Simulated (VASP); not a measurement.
# TaN (P6/mmm) in VASP: further runs

The runs below take TaN through single point, with LDA+U.

All numbers are computed with VASP 6.6.1; they aren't measurements. Logs are shortened: lines on timing, memory, paths and dates and some standing lists are left out, and cuts for length are marked.

**1. The cell of the first run**

It takes space group P6/mmm (No. 191, hexagonal). The conventional cell has a = 5.185 Å, b = 5.185 Å, c = 2.908 Å, α = 90.00°, β = 90.00°, γ = 120.00°. Ta (site symmetry 6/mmm) has 6 N at 2.59 Å and 14 Ta at 2.91 to 3.33 Å within 3.4 Å. Ta (site symmetry -6m2) has 6 N at 2.09 Å and 5 Ta at 2.91 to 2.99 Å within 3.0 Å. N (site symmetry mmm) has 6 Ta at 2.09 to 2.59 Å and 6 N at 2.59 to 2.91 Å within 3.0 Å.

**2. Single point, LDA+U, collinear spin, ferromagnetic start**

File INCAR:

```
SYSTEM = TaN
PREC = Accurate
ENCUT = 700
EDIFF = 1E-6
ISMEAR = 0
SIGMA = 0.05
LREAL = .FALSE.
LASPH = .TRUE.
NELM = 200
ALGO = Normal
ISIF = 2
LWAVE = .FALSE.
LCHARG = .TRUE.
ISPIN = 2
MAGMOM = 2.2 0.53 0.53 0.23 0.22 0.22
LORBIT = 11
NUPDOWN = 6.6
LMAXMIX = 4
LDAU = .TRUE.
LDAUTYPE = 2
LDAUL = 2 -1
LDAUU = 4 0
LDAUJ = 0 0
LDAUPRINT = 1
LELF = .TRUE.
LVHAR = .TRUE.
NBANDS = 40
GGA_COMPAT = .FALSE.
```

File KPOINTS:

```
regular mesh
0
G
  4 4 7
  0 0 0
```

File POSCAR:

```
TaN
1.0
    5.1850002000      0.0000000000      0.0000000000
   -2.5925001000      4.4903418900      0.0000000000
    0.0000000000      0.0000000000      2.9080005300
Ta N
3 3
Direct
    0.0000000000      0.0000000000      0.0000000000
    0.3333333333      0.6666666667      0.5000000000
    0.6666666667      0.3333333333      0.5000000000
    0.5000000000      0.0000000000      0.0000000000
    0.5000000000      0.5000000000      0.0000000000
    0.0000000000      0.5000000000      0.0000000000
```

Potentials or basis: VASP PAW LDA potentials, release 64 (Ta_sv_GW, N).

Command:

```bash
$ cat potpaw_LDA.64/Ta_sv_GW/POTCAR potpaw_LDA.64/N/POTCAR > POTCAR
$ mpirun -np 1 vasp_std > vasp.out
```

OUTCAR:

```text
SYSTEM = TaN
   PREC = Accurate
   ENCUT = 700
   EDIFF = 1E-6
   ISMEAR = 0
   LREAL = .FALSE.
   LASPH = .TRUE.
   NELM = 200
   ISIF = 2
   ISPIN = 2
   LORBIT = 11
   NUPDOWN = 6.6

 ion  position               nearest neighbor table
   1  0.000  0.000  0.000-
   2  0.333  0.667  0.500-   4 2.09   4 2.09   6 2.09   6 2.09   5 2.09   5 2.09   3 2.99   3 2.99
                             3 2.99
   3  0.667  0.333  0.500-   4 2.09   4 2.09   6 2.09   6 2.09   5 2.09   5 2.09   2 2.99   2 2.99
                             2 2.99
   4  0.500  0.000  0.000-   2 2.09   3 2.09   2 2.09   3 2.09
   5  0.500  0.500  0.000-   2 2.09   3 2.09   2 2.09   3 2.09
   6  0.000  0.500  0.000-   2 2.09   3 2.09   2 2.09   3 2.09

  LATTYP: Found a hexagonal cell.
 ALAT       =     5.1850002000
 C/A-ratio  =     0.5608486823

  Lattice vectors:

 A1 = (   5.1850002000,   0.0000000000,   0.0000000000)
 A2 = (  -2.5925001000,   4.4903418900,   0.0000000000)
 A3 = (   0.0000000000,   0.0000000000,   2.9080005300)

Analysis of symmetry for initial positions (statically):
=====================================================================
 Subroutine PRICEL returns:
 Original cell was already a primitive cell.

 Routine SETGRP: Setting up the symmetry group for a
 hexagonal supercell.

 Subroutine GETGRP returns: Found 24 space group operations
 (whereof 24 operations were pure point group operations)
 out of a pool of 24 trial point group operations.

The static configuration has the point symmetry D_6h.

Analysis of symmetry for dynamics (positions and initial velocities):
=====================================================================
 Subroutine PRICEL returns:
 Original cell was already a primitive cell.

 Routine SETGRP: Setting up the symmetry group for a
 hexagonal supercell.

 Subroutine GETGRP returns: Found 24 space group operations
 (whereof 24 operations were pure point group operations)
 out of a pool of 24 trial point group operations.

The dynamic configuration has the point symmetry D_6h.

Analysis of structural, dynamic, and magnetic symmetry:
=====================================================================
 Subroutine PRICEL returns:
 Original cell was already a primitive cell.

 Routine SETGRP: Setting up the symmetry group for a
 hexagonal supercell.

 Subroutine GETGRP returns: Found  8 space group operations
 (whereof  8 operations were pure point group operations)
 out of a pool of 24 trial point group operations.

The overall configuration has the point symmetry D_2h.

 Subroutine INISYM returns: Found  8 space group operations
 (whereof  8 operations are pure point group operations),
 and found     1 'primitive' translations

----------------------------------------------------------------------------------------

                                     Primitive cell

  volume of cell :      67.7053

  direct lattice vectors                    reciprocal lattice vectors
     5.185000200  0.000000000  0.000000000     0.192864023  0.111350096  0.000000000
    -2.592500100  4.490341890  0.000000000     0.000000000  0.222700192  0.000000000
     0.000000000  0.000000000  2.908000530     0.000000000  0.000000000  0.343878892

  length of vectors
     5.185000200  5.185000198  2.908000530     0.222700192  0.222700192  0.343878892

  position of ions in fractional coordinates (direct lattice)
     0.000000000  0.000000000  0.000000000
     0.333333333  0.666666667  0.500000000
     0.666666667  0.333333333  0.500000000
     0.500000000  0.000000000  0.000000000
     0.500000000  0.500000000  0.000000000
     0.000000000  0.500000000  0.000000000

[... 87 lines left out ...]
   ISYM   =      2    0-nonsym 1-usesym 2-fastsym
   POTIM  = 0.5000    time-step for ionic-motion
   TEBEG  =    0.0;   TEEND  =   0.0 temperature during run
   PSTRESS=    0.0 pullay stress
   NELECT =      54.0000    total number of electrons
   NUPDOWN=       6.6000    fix difference up-down
   EMIN   =  10.00;   EMAX   =-10.00  energy-range for DOS
   EFERMI =   0.00;   METHOD = LEGACY
   ISMEAR =     0;   SIGMA  =   0.05  broadening in eV -4-tet -1-fermi 0-gaus
   EFERMI_NEDOS =   21; number of points for ismear=-14 and -15
   IALGO  =     38    algorithm
   IMIX   =      4    mixing-type and parameters
     AMIX     =   0.40;   BMIX     =  1.00
     AMIX_MAG =   1.60;   BMIX_MAG =  1.00
  volume/ion in A,a.u.               =      11.28        76.15
  Fermi-wavevector in a.u.,A,eV,Ry     =   1.518210  2.869001 31.360909  2.304962
  Thomas-Fermi vector in A             =   2.627361
   LORBIT       =     11    0 simple, 1 ext, 2 COOP (PROOUT), +10 PAW based schemes
 LDA+U is selected, type is set to LDAUTYPE =  2
   angular momentum for each species LDAUL =     2   -1
   U (eV)           for each species LDAUU =   4.0  0.0
   J (eV)           for each species LDAUJ =   0.0  0.0
   GGA     = CA    functional components
   LHFCALC =     F    Hartree Fock is set to
   AEXX    =    0.0000 exact exchange contribution
   IVDW    =     0    specifies the selected vdW correction
   LEPSILON=     F    determine dielectric tensor
   LRPA    =     F    only Hartree local field effects (RPA)
 spin polarized calculation
 Gauss-broadening in eV      SIGMA  =   0.05
  energy-cutoff  :      700.00
  volume of cell :       67.71
 maximum number of plane-waves:      2864
 NGX is ok and might be reduce to    48

atom =   1  type =  1  l = 2

 onsite density matrix

spin component  1
[... 83 lines left out ...]
  o =  0.1248  v =  0.0000  0.0000  0.0000  0.0000  0.0000  0.0000  0.0000  0.0003 -0.0000 -1.0000      0.0000  0.0000  0.0000  0.0000  0.0000  0.0000  0.0000  0.0000  0.0000  0.0000
  o =  0.1248  v =  0.0000  0.0000  0.0000  0.0000  0.0000  1.0000  0.0000  0.0000  0.0000  0.0000      0.0000  0.0000  0.0000  0.0000  0.0000  0.0000  0.0000  0.0000  0.0000  0.0000
  o =  0.1314  v =  0.0000  0.0000  0.0000  0.0000  0.0000  0.0000  0.0000  1.0000 -0.0000  0.0003      0.0000  0.0000  0.0000  0.0000  0.0000  0.0000  0.0000  0.0000  0.0000  0.0000
  o =  0.2243  v =  0.0000  0.0000  0.0000  0.0000  0.0000  0.0000  0.0000  0.0000  1.0000 -0.0000      0.0000  0.0000  0.0000  0.0000  0.0000  0.0000  0.0000  0.0000  0.0000  0.0000
  o =  0.2243  v =  0.0000  0.0000  0.0000  0.0000  0.0000  0.0000 -1.0000  0.0000  0.0000 -0.0000      0.0000  0.0000  0.0000  0.0000  0.0000  0.0000  0.0000  0.0000  0.0000  0.0000
  o =  0.2453  v =  0.0000 -1.0000 -0.0000  0.0000 -0.0000  0.0000  0.0000  0.0000  0.0000  0.0000      0.0000  0.0000  0.0000  0.0000  0.0000  0.0000  0.0000  0.0000  0.0000  0.0000
  o =  0.2453  v =  0.0000 -0.0000  0.0000 -1.0000  0.0000  0.0000  0.0000  0.0000  0.0000  0.0000      0.0000  0.0000  0.0000  0.0000  0.0000  0.0000  0.0000  0.0000  0.0000  0.0000
  o =  0.3635  v =  1.0000  0.0000  0.0000  0.0000  0.0000  0.0000  0.0000  0.0000  0.0000  0.0000      0.0000  0.0000  0.0000  0.0000  0.0000  0.0000  0.0000  0.0000  0.0000  0.0000
  o =  0.3635  v =  0.0000 -0.0000 -0.0003  0.0000  1.0000  0.0000  0.0000  0.0000  0.0000  0.0000      0.0000  0.0000  0.0000  0.0000  0.0000  0.0000  0.0000  0.0000  0.0000  0.0000
  o =  0.3770  v =  0.0000 -0.0000  1.0000  0.0000  0.0003  0.0000  0.0000  0.0000  0.0000  0.0000      0.0000  0.0000  0.0000  0.0000  0.0000  0.0000  0.0000  0.0000  0.0000  0.0000

 number of electron      54.0000000 magnetization       6.6000322

 Free energy of the ion-electron system (eV)
  ---------------------------------------------------
  ext. energy  EPLUGINS =         0.00000000
  ---------------------------------------------------
  free energy    TOTEN  =       -60.31187518 eV

  energy without entropy =      -60.30554777  energy(sigma->0) =      -60.30871148

 E-fermi :   9.3957     XC(G=0): -13.5628

 val. band max:       14.2853569630   @ k =   0.0000   0.0000   0.0000
 cond. band min:       9.5813970227   @ k =   0.2500   0.2500   0.0000
 fundamental gap:     -4.7039599404
 Fermi energy:        14.2885222393

 spin component 1

 k-point     1 :       0.0000    0.0000    0.0000
  band No.  band energies     occupation
      1     -56.8194      1.00000
      2     -56.7687      1.00000
      3     -56.3257      1.00000
      4     -24.0326      1.00000
      5     -24.0326      1.00000
      6     -23.6062      1.00000
[... 2009 lines left out ...]
     38      18.5248      0.00000
     39      20.7536      0.00000

 [... further k-points ...]

 [bands above 39 left out]

------------------------ aborting loop because EDIFF is reached ----------------------------------------

  FORCE on cell =-STRESS in cart. coord.  units (eV):
  Direction    XX          YY          ZZ          XY          YZ          ZX
  --------------------------------------------------------------------------------------
  -------------------------------------------------------------------------------------
  Total       12.5383280     12.5387189     20.0806646      0.0000000      0.0000000      0.0000000
  in kB      296.7068285    296.7160796    475.1885812      0.0000000      0.0000000      0.0000000
  external PRESSURE =     356.2038298 kB  Pullay stress =       0.0000000 kB

 VOLUME and BASIS-vectors are now :
 -----------------------------------------------------------------------------
  energy-cutoff  :      700.00
  volume of cell :       67.71
      direct lattice vectors                 reciprocal lattice vectors
     5.185000200  0.000000000  0.000000000     0.192864023  0.111350096  0.000000000
    -2.592500100  4.490341890  0.000000000     0.000000000  0.222700192  0.000000000
     0.000000000  0.000000000  2.908000530     0.000000000  0.000000000  0.343878892

 POSITION                                       TOTAL-FORCE (eV/Angst)
 -----------------------------------------------------------------------------------
      0.00000      0.00000      0.00000         0.000000      0.000000      0.000000
     -0.00000      2.99356      1.45400         0.000000     -0.000039      0.000000
      2.59250      1.49678      1.45400         0.000000      0.000039      0.000000
      2.59250      0.00000      0.00000         0.000000      0.000000      0.000000
      1.29625      2.24517      0.00000        -0.000000      0.000000      0.000000
     -1.29625      2.24517      0.00000         0.000000      0.000000      0.000000
 -----------------------------------------------------------------------------------
    total drift:                               -0.000000      0.000000     -0.000000

  FREE ENERGIE OF THE ION-ELECTRON SYSTEM (eV)
  ---------------------------------------------------
  free  energy   TOTEN  =       -60.3118751820 eV

  energy  without entropy=      -60.3055477719  energy(sigma->0) =      -60.30871148

 total charge

# of ion       s       p       d       f       tot
--------------------------------------------------
    1        3.015   5.990   2.434   0.044  11.483
    2        3.204   6.078   2.375   0.184  11.841
    3        3.204   6.078   2.375   0.184  11.841
    4        1.251   2.522   0.000   0.000   3.773
    5        1.251   2.522   0.000   0.000   3.773
    6        1.251   2.522   0.000   0.000   3.773
--------------------------------------------------
tot         13.175  25.713   7.183   0.412  46.483

 magnetization (x)

# of ion       s       p       d       f       tot
--------------------------------------------------
    1        0.358   0.031   2.114   0.025   2.528
    2        0.063   0.009   0.755   0.041   0.869
    3        0.063   0.009   0.755   0.041   0.869
    4        0.023   0.212   0.000   0.000   0.235
    5        0.023   0.212   0.000   0.000   0.235
    6        0.023   0.212   0.000   0.000   0.235
--------------------------------------------------
tot          0.554   0.684   3.625   0.107   4.970
```

Run time: 15 min. Hardware: 1 thread of AMD EPYC, shared host; peak memory 0.29 GiB.

Results:

| Item | Value |
| --- | --- |
| Free energy | -60.3119 eV |
| Pressure | 35.6 GPa |
| Net moment | 6.60 μB per cell |
| Site moments | Ta +2.53, +0.87 (each value once); N +0.23 μB |
| Valence electrons inside the program's atomic spheres | Ta 11.48, 11.84 (each value once); N 3.77 |

Eigenvalues of the final occupation matrices:
| site | spin | trace | eigenvalues |
| --- | --- | --- | --- |
| site 1 d | 1 | 2.31 | 0.39 0.39 0.41 0.56 0.56 |
| site 1 d | 2 | 0.16 | 0.02 0.02 0.02 0.06 0.06 |
| site 2 d | 1 | 1.59 | 0.25 0.25 0.36 0.36 0.38 |
| site 2 d | 2 | 0.83 | 0.12 0.12 0.13 0.22 0.22 |
| site 3 d | 1 | 1.59 | 0.25 0.25 0.36 0.36 0.38 |
| site 3 d | 2 | 0.83 | 0.12 0.12 0.13 0.22 0.22 |

Caveat: the moment is held away from its start; the stress differs along the axes, from 30 to 48 GPa; spin-orbit coupling is left out, which moves the levels of the heavy elements; the total moment is fixed, so each spin has its own Fermi level and the state may be an excited one. The state reached can hang on the start; a lower one may exist.

**3. Single point, LDA+U, collinear spin**

File INCAR:

```
SYSTEM = TaN
ALGO     = Normal         ! electronic algorithm
EDIFF    = 1E-6           ! SCF threshold, eV
ENCUT    = 700            ! plane-wave cutoff, eV
GGA_COMPAT= .False.      
ISIF     = 2              ! what is computed and relaxed
ISMEAR   = 0              ! smearing method
ISPIN    = 2              ! spin polarisation
LASPH    = .True.         ! aspherical terms in the spheres
LCHARG   = .True.         ! write CHGCAR
LDAU     = .True.         ! DFT+U
LDAUJ    = 0 0          
LDAUL    = 2 -1           ! shell
LDAUPRINT= 1            
LDAUTYPE = 2            
LDAUU    = 4 0            ! U, eV
LELF     = .True.         ! ELF
LMAXMIX  = 4              ! l up to which the mixer works
LORBIT   = 11             ! projections on sites
LREAL    = .False.        ! projectors in reciprocal space
LVHAR    = .True.       
LWAVE    = .False.        ! write WAVECAR
MAGMOM   = 2.17 0.46 0.46 0.13 0.13 0.13 ! initial moments
NBANDS   = 40             ! bands
NELM     = 200            ! most SCF steps
NUPDOWN  = 6.0            ! fixed moment
PREC     = Accurate       ! precision mode
SIGMA    = 0.05           ! smearing width, eV
```

File KPOINTS:

```
k-points
0
Gamma
  4 4 7
  0 0 0
```

POSCAR is that of step 2.

Potentials or basis: VASP PAW LDA potentials, release 64 (Ta_sv_GW, N).

Command:

```bash
$ cat potpaw_LDA.64/Ta_sv_GW/POTCAR potpaw_LDA.64/N/POTCAR > POTCAR
$ mpirun -np 1 vasp_std > vasp.out
```

OUTCAR:

```text
SYSTEM = TaN
   EDIFF = 1E-6
   ENCUT = 700
   ISIF = 2
   ISMEAR = 0
   ISPIN = 2
   LASPH = .True.
   LORBIT = 11
   LREAL = .False.
   NELM = 200
   NUPDOWN = 6.0
   PREC = Accurate

 ion  position               nearest neighbor table
   1  0.000  0.000  0.000-
   2  0.333  0.667  0.500-   4 2.09   4 2.09   6 2.09   6 2.09   5 2.09   5 2.09   3 2.99   3 2.99
                             3 2.99
   3  0.667  0.333  0.500-   4 2.09   4 2.09   6 2.09   6 2.09   5 2.09   5 2.09   2 2.99   2 2.99
                             2 2.99
   4  0.500  0.000  0.000-   2 2.09   3 2.09   2 2.09   3 2.09
   5  0.500  0.500  0.000-   2 2.09   3 2.09   2 2.09   3 2.09
   6  0.000  0.500  0.000-   2 2.09   3 2.09   2 2.09   3 2.09

  LATTYP: Found a hexagonal cell.
 ALAT       =     5.1850002000
 C/A-ratio  =     0.5608486823

  Lattice vectors:

 A1 = (   5.1850002000,   0.0000000000,   0.0000000000)
 A2 = (  -2.5925001000,   4.4903418900,   0.0000000000)
[... 1656 lines left out ...]
  Total       12.0364773     12.0364773     16.1662977      0.0000000     -0.0000000      0.0000000
  in kB      284.8310393    284.8310391    382.5590566      0.0000000     -0.0000000      0.0000000
  external PRESSURE =     317.4070450 kB  Pullay stress =       0.0000000 kB

 VOLUME and BASIS-vectors are now :
 -----------------------------------------------------------------------------
  energy-cutoff  :      700.00
  volume of cell :       67.71
      direct lattice vectors                 reciprocal lattice vectors
     5.185000200  0.000000000  0.000000000     0.192864023  0.111350096  0.000000000
    -2.592500100  4.490341890  0.000000000     0.000000000  0.222700192  0.000000000
     0.000000000  0.000000000  2.908000530     0.000000000  0.000000000  0.343878892

 POSITION                                       TOTAL-FORCE (eV/Angst)
 -----------------------------------------------------------------------------------
      0.00000      0.00000      0.00000        -0.000000      0.000000      0.000000
     -0.00000      2.99356      1.45400         0.000000     -0.000000      0.000000
      2.59250      1.49678      1.45400        -0.000000      0.000000      0.000000
      2.59250      0.00000      0.00000        -0.000000      0.000000      0.000000
      1.29625      2.24517      0.00000        -0.000000      0.000000      0.000000
     -1.29625      2.24517      0.00000        -0.000000      0.000000      0.000000
 -----------------------------------------------------------------------------------
    total drift:                               -0.000000      0.000000     -0.000000

  FREE ENERGIE OF THE ION-ELECTRON SYSTEM (eV)
  ---------------------------------------------------
  free  energy   TOTEN  =       -61.6961792089 eV

  energy  without entropy=      -61.6926919950  energy(sigma->0) =      -61.69443560

 total charge

# of ion       s       p       d       f       tot
--------------------------------------------------
    1        3.020   5.991   2.421   0.043  11.475
    2        3.214   6.081   2.334   0.188  11.818
    3        3.214   6.081   2.334   0.188  11.818
    4        1.245   2.538   0.000   0.000   3.783
    5        1.245   2.538   0.000   0.000   3.783
    6        1.245   2.538   0.000   0.000   3.783
--------------------------------------------------
tot         13.184  25.768   7.089   0.420  46.460

 magnetization (x)

# of ion       s       p       d       f       tot
--------------------------------------------------
    1        0.342   0.031   2.075   0.023   2.471
    2        0.068   0.008   0.662   0.035   0.773
    3        0.068   0.008   0.662   0.035   0.773
    4        0.019   0.142   0.000   0.000   0.162
    5        0.019   0.142   0.000   0.000   0.162
    6        0.019   0.142   0.000   0.000   0.162
--------------------------------------------------
tot          0.537   0.473   3.399   0.093   4.503
```

OSZICAR:

```text
N       E                     dE             d eps       ncg     rms          rms(c)
DAV:   1     0.516396363802E+03    0.51640E+03   -0.38440E+04  2560   0.173E+03
[... 12 lines left out ...]
DAV:  14    -0.616971094016E+02    0.29312E-02   -0.40341E-03  2960   0.264E-01    0.549E+00
DAV:  15    -0.616967498461E+02    0.35956E-03   -0.47089E-04  3304   0.971E-02    0.445E+00
DAV:  16    -0.616966059235E+02    0.14392E-03   -0.12982E-04  3048   0.418E-02    0.385E+00
DAV:  17    -0.616962718679E+02    0.33406E-03   -0.46928E-04  2984   0.108E-01    0.232E+00
DAV:  18    -0.616961795749E+02    0.92293E-04   -0.71348E-04  2920   0.120E-01    0.326E-01
DAV:  19    -0.616961797068E+02   -0.13191E-06   -0.76868E-05  2824   0.419E-02    0.297E-01
DAV:  20    -0.616961792089E+02    0.49788E-06   -0.25051E-06  2552   0.797E-03
   1 F= -.61696179E+02 E0= -.61694436E+02  d E =-.348721E-02  mag=     6.0000
```

It took 99 s on 1 thread of AMD EPYC 9R45 (Zen 5), shared host; peak memory 0.25 GiB.

Results:

| Item | Value |
| --- | --- |
| Free energy | -61.6962 eV |
| Pressure | 31.7 GPa |
| Net moment | 6.00 μB per cell |
| Site moments | Ta +2.47, +0.77 (each value once); N +0.16 μB |
| Valence electrons inside the program's atomic spheres | Ta 11.47, 11.82 (each value once); N 3.78 |

Eigenvalues of the final occupation matrices:
| site | spin | trace | eigenvalues |
| --- | --- | --- | --- |
| site 1 d | 1 | 2.28 | 0.38 0.38 0.41 0.55 0.55 |
| site 1 d | 2 | 0.18 | 0.02 0.02 0.02 0.06 0.06 |
| site 2 d | 1 | 1.53 | 0.25 0.25 0.33 0.33 0.38 |
| site 2 d | 2 | 0.86 | 0.13 0.13 0.13 0.23 0.23 |
| site 3 d | 1 | 1.53 | 0.25 0.25 0.33 0.33 0.38 |
| site 3 d | 2 | 0.86 | 0.13 0.13 0.13 0.23 0.23 |

Caveat: the moment is held away from its start; the stress differs along the axes, from 28 to 38 GPa; spin-orbit coupling is left out, which moves the levels of the heavy elements; the total moment is fixed, so each spin has its own Fermi level and the state may be an excited one.
